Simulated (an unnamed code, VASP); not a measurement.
## Ti2W in VASP and in the unnamed code

Contents of INCAR:

```
  ALGO = Normal
  EDIFF = 1E-6
  EDIFFG = -0.04
  ENCUT = 600
  GGA = PE
  IBRION = 2
  ISIF = 3
  ISMEAR = 0
  LASPH = True
  LCHARG = False
  LREAL = False
  LWAVE = False
  NELM = 60
  NSW = 90
  PREC = Accurate
  SIGMA = 0.1
```

File KPOINTS:

```
k-points
0
Gamma
  4 4 4
```

Contents of POSCAR:

```
Ti2W
1.0
    3.7950092539      0.0000000000      0.0000000000
    0.0000000000      3.7950092539      0.0000000000
    0.0000000000      0.0000000000      5.7904312038
Ti W
4 2
Direct
    0.0000000000      0.0000000000      0.0000000000
    0.5000000000      0.5000000000      0.0000000000
    0.0000000000      0.5000000000      0.2700000000
    0.5000000000      0.0000000000      0.7300000000
    0.0000000000      0.5000000000      0.7000000000
    0.5000000000      0.0000000000      0.3000000000
```

Input for the unnamed code:

```yaml
crystal:
  lattice:
    - [3.7950092539, 0.0, 0.0]
    - [0.0, 3.7950092539, 0.0]
    - [0.0, 0.0, 5.7904312038]
  atoms:
    - { symbol: Ti, position: [0.0, 0.0, 0.0] }
    - { symbol: Ti, position: [0.5, 0.5, 0.0] }
    - { symbol: Ti, position: [0.0, 0.5, 0.27] }
    - { symbol: Ti, position: [0.5, 0.0, 0.73] }
    - { symbol: W, position: [0.0, 0.5, 0.7] }
    - { symbol: W, position: [0.5, 0.0, 0.3] }
basis:
  ecutwfc: 420
kpoints:
  mp_grid: { grid: [4, 4, 4] }
hamiltonian:
  xc: pbe
scf:
  occupations: { method: gaussian, width: 0.1 }
  lower_state_search: "off"
output:
  forces: true
  stress: true
  eigenvalues: true
relax:
  adjacent_minimum: "off"
  f_tol: 0.04
  max_steps: 70
  cell: { stress_tol: 0.4 }
```

Alike in both runs: task relaxation of cell and atoms; functional PBE; k mesh 4 × 4 × 4; occupations gaussian, width 0.1 eV; no spin polarisation.

|  | VASP | unnamed code |
| --- | --- | --- |
| version | VASP 6.6.1 | unnamed code |
| potentials or method | VASP PAW PBE potentials, release 64 (Ti_sv, W_sv), cutoff 600 eV | scalar-relativistic, plane waves, PAW |
| valence electrons in the cell | 76 | 76 |

```csv
,VASP,unnamed code,unnamed code less VASP
"gap on the k mesh at the Fermi level, each at its own relaxed structure (eV)",none,none,-
relaxed volume (Å³/atom),17.22,17.39,+0.171
relaxed cell length with the largest relative difference (Å),7.091,7.474,+0.3833
```

A gap of «none» marks a metal or a gap that the smearing closes. One of these differences is far larger than is usual between the two programs; its cause wasn't traced.

The k mesh is coarse, so the values compare programs but aren't converged. Neither program's run includes spin-orbit coupling. Noted on VASP's run: the volume moved by over 15 %.

Cost of the runs:

- unnamed code: 88 s of wall time on 1 thread of an Arm Neoverse V2, started by `dft run input.yaml --threads 1 --pin off --max-ram 2560MiB --backend cpu --events-out ev --progress --plain --runs-dir out`.

Each time is that of a single run on a host shared with other jobs, which can slow it. The unnamed code's time covers its whole relaxation, of 16 steps. The unnamed code was a development build. These times show the scale of the cost.
